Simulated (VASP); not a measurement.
Input of a VASP 6.6.1 run:

The input INCAR:

```
SYSTEM = PbS
PREC = Accurate
ENCUT = 520
EDIFF = 1E-8
ISMEAR = -1
SIGMA = 0.01
LREAL = .False.
LASPH = .True.
NELM = 80
ALGO = Normal
ISIF = 2
LWAVE = .False.
LCHARG = .False.
GGA = PS
LEFG = .True.
NBANDS = 28
```

File KPOINTS:

```
Automatic mesh
0
Gamma
  7 7 3
  0 0 0
```

Contents of POSCAR:

```
PbS
1.0
    2.9405000000     -2.9000000000      0.0000000000
    2.9405000000      2.9000000000      0.0000000000
   -1.0800500000      0.0000000000     11.7092900000
Pb S
2 2
Direct
    0.7756000000      0.7756000000      0.6363800000
    0.2244000000      0.2244000000      0.3636200000
    0.2684000000      0.2684000000      0.5986000000
    0.7316000000      0.7316000000      0.4014000000
```

Potentials or basis: VASP PAW PBE potentials, release 64 (Pb_d, S).

The run is started by

```bash
$ cat potpaw_PBE.64/Pb_d/POTCAR potpaw_PBE.64/S/POTCAR > POTCAR
$ mpirun -np 1 vasp_std > vasp.out
```

Estimate the band gap on the k mesh.

1.28 eV.

Predict the largest force.

0.675 eV/Å.

Forces in eV/Å, atoms in the order of the input:
```
Pb  -0.001  0.000 -0.675
Pb   0.001  0.000  0.675
S   -0.004  0.000 -0.194
S    0.004  0.000  0.194
```

Caveat: there is no dipole correction, which matters where the two faces differ; without QUAD_EFG the Cq values of the log hold for a quadrupole moment of 1 mb, not for the nuclei; the PAW data sets were made with another functional, which shifts forces and pressure a little; spin-orbit coupling is left out, which moves the levels of the heavy elements.

Timing: the VASP run behind this (4 atoms in its input) took 6.8 min of wall time on one MPI rank of Intel Xeon 8259CL. The host was shared, so the time is rough.
